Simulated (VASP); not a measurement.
Wanted: the native input for a VASP 6.6.1 run.

```
Task                   : single point
Functional             : PBE
Potentials or basis    : VASP PAW PBE potentials, release 64 (Ti_sv, H)
Cutoff                 : 520 eV
k mesh                 : 6 × 6 × 1
Occupations            : gaussian, width 0.1 eV
Spin                   : no spin polarisation
Dipole correction      : yes
Further INCAR settings : ALGO = Normal; EDIFF = 1e-06; NBANDS = 47
```

The structure of Ti3H lies in POSCAR:

```
Ti3H
1.0
    4.6037402166      0.0000000000      0.0000000000
   -2.3018701083      3.9869559800      0.0000000000
    0.0000000000      0.0000000000     22.4968207969
Ti H
6 2
Direct
    0.6666666667      0.3333333333      0.1778029010
    0.3333333333      0.6666666667      0.2195747826
    0.0000000000      0.0000000000      0.2613466643
    0.6666666667      0.3333333333      0.2980472831
    0.3333333333      0.6666666667      0.3304570154
    0.0000000000      0.0000000000      0.3776898467
    0.2592793429      0.7407206571      0.4403653692
    0.4073873238      0.5926126762      0.4403653692
```

One way to write it, as run:

INCAR

```
ALGO = Normal
DIPOL = 0.5 0.5 0.318
EDIFF = 1E-6
ENCUT = 520
GGA = PE
IDIPOL = 3
ISIF = 2
ISMEAR = 0
LASPH = T
LCHARG = T
LDIPOL = T
LELF = T
LREAL = F
LVACPOTAV = T
LVHAR = T
LWAVE = F
NBANDS = 47
NELM = 100
PREC = Accurate
SIGMA = 0.1
```

KPOINTS

```
k-points
0
Gamma
  6 6 1
```

Potentials or basis: VASP PAW PBE potentials, release 64 (Ti_sv, H).

The run is started by

```console
$ cat potpaw_PBE.64/Ti_sv/POTCAR potpaw_PBE.64/H/POTCAR > POTCAR
$ mpirun -np 1 vasp_std > vasp.out
```

It gave:

```json
{
  "Largest force": "1.780 eV/Å",
  "Band gap on the k mesh": "zero (bands 37 and 38 overlap by 0.23 eV)"
}
```

Wall time 6.6 min on 1 thread of Intel(R) Xeon(R) 6975P-C (Granite Rapids), with other jobs on the host, peak memory 0.56 GiB.
